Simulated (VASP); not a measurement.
A run of VASP 6.6.1:

INCAR

```
SYSTEM = InP
PREC = Accurate
ENCUT = 400
EDIFF = 1E-6
ISMEAR = 0
SIGMA = 0.02
LREAL = .False.
LASPH = .True.
NELM = 120
ALGO = Normal
ISIF = 2
LWAVE = .False.
LCHARG = .False.
LDIPOL = .True.
IDIPOL = 3
DIPOL = 0.5 0.5 0.500
NBANDS = 16
GGA_COMPAT = .False.
NELMDL = -8
```

KPOINTS

```
Automatic mesh
0
Gamma
  9 9 1
  0 0 0
```

The input POSCAR:

```
InP
1.0
    4.2780000000      0.0000000000      0.0000000000
   -2.1390000000      3.7048566774      0.0000000000
    0.0000000000      0.0000000000     28.0000000000
In P
1 1
Direct
    0.3333333333      0.6666666667      0.5178571429
    0.6666666667      0.3333333333      0.4821428571
```

Potentials or basis: VASP PAW LDA potentials, release 64 (In_d, P).

Run with:

```sh
$ cat potpaw_LDA.64/In_d/POTCAR potpaw_LDA.64/P/POTCAR > POTCAR
$ mpirun -np 1 vasp_std > vasp.out
```

Hardware: 1 thread of AMD EPYC 7R43 64-Core Processor (Zen 3) (shared host).

Q: How long does it take, and how much memory?

A: Run time: 82 s on 1 thread of AMD EPYC 7R43 64-Core Processor (Zen 3) (shared host), peak memory 0.28 GiB. Counts: scf iterations 26, k points 12.
